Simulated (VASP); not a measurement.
**MnO2: single point with PBEsol**

MnO2:

```xyz
12
Lattice="0.0000 4.0200 4.0200 4.0200 0.0000 4.0200 4.0200 4.0200 0.0000" Properties=species:S:1:pos:R:3 pbc="T T T"
Mn    1.0050    1.0050    1.0050
Mn    3.0150    3.0150    1.0050
Mn    1.0050    3.0150    3.0150
Mn    3.0150    1.0050    3.0150
O     2.9021    2.9021    2.9021
O     5.1379    5.1379    2.9021
O     2.9021    5.1379    5.1379
O     5.1379    2.9021    5.1379
O     4.9121    4.9121    7.1479
O     7.1479    7.1479    7.1479
O     4.9121    7.1479    4.9121
O     7.1479    4.9121    4.9121
```

- Program: VASP 6.6.1
- Task: single point
- Functional: PBEsol
- Potentials or basis: VASP PAW PBE potentials, release 64 (Mn_pv, O)
- Cutoff: 520 eV
- k mesh: 6 × 6 × 6
- Occupations: fermi-dirac, width 0.05 eV
- Spin: no spin polarisation

- Pressure: -11.3 GPa
- Largest force: 0.800 eV/Å
- Band gap on the k mesh: zero (bands 50 and 51 overlap by 0.22 eV)

Forces in eV/Å, atoms in the order of the input:
```
Mn   0.000  0.000  0.000
Mn   0.000  0.000  0.000
Mn   0.000  0.000  0.000
Mn   0.000  0.000  0.000
O   -0.462 -0.462 -0.462
O    0.462  0.462 -0.462
O   -0.462  0.462  0.462
O    0.462 -0.462  0.462
O   -0.462 -0.462  0.462
O    0.462  0.462  0.462
O   -0.462  0.462 -0.462
O    0.462 -0.462 -0.462
```

Levels at points of the mesh, in eV from the Fermi level:
```csv
k point,band 47,band 48,band 49,band 50,band 51,band 52,band 53,band 54
"(0.00, 0.00, 0.00)",-0.46,-0.46,-0.46,-0.15,-0.15,-0.15,0.25,0.25
"(0.50, 0.00, 0.00)",-0.15,-0.14,-0.14,0.07,0.12,0.12,0.20,0.20
"(0.50, 0.50, 0.00)",-0.26,-0.26,-0.12,-0.12,0.19,0.19,0.48,0.48
```

It took 2.8 min on 1 thread of Intel(R) Xeon(R) Platinum 8488C (Sapphire Rapids), with other jobs on the host, peak memory 0.29 GiB.

Caveat: the cell stands under tension; the PAW data sets were made with another functional, which shifts forces and pressure a little; the run has no spin polarisation; semilocal functionals often make such compounds metallic where correlation or magnetic order opens a gap, which also shifts bond lengths. Spin polarisation is off, so any magnetic state and its effect on volume and gap are missing.
